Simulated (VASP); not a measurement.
A run of VASP 6.6.1:

File INCAR:

```
SYSTEM = Tl
  PREC = Accurate
  ENCUT = 520
  EDIFF = 1E-8
  ISMEAR = -1
  SIGMA = 0.08
  LREAL = .FALSE.
  LASPH = .TRUE.
  NELM = 80
  ALGO = Normal
  ISIF = 2
  LWAVE = .FALSE.
  LCHARG = .FALSE.
  GGA = PE
  LEFG = .TRUE.
  NBANDS = 12
```

The input KPOINTS:

```
regular mesh
0
G
  14 14 14
  0 0 0
```

The input POSCAR:

```
Tl
1.0
    0.0000000000      2.5465559121      2.5465559121
    2.5465559121      0.0000000000      2.5465559121
    2.5465559121      2.5465559121      0.0000000000
Tl
1
Direct
    0.0000000000      0.0000000000      0.0000000000
```

Potentials or basis: VASP PAW PBE potentials, release 64 (Tl_d).

The run is started by

```bash
$ cat potpaw_PBE.64/Tl_d/POTCAR > POTCAR
$ mpirun -np 1 vasp_std > vasp.out
```

Hardware: 1 thread of AMD EPYC 7R13, with other jobs on the host.

Problem. Estimate the wall time of this run.

Solution. It took 76 s on 1 thread of AMD EPYC 7R13, with other jobs on the host, peak memory 0.15 GiB. Counts: scf iterations 13, k points 104.
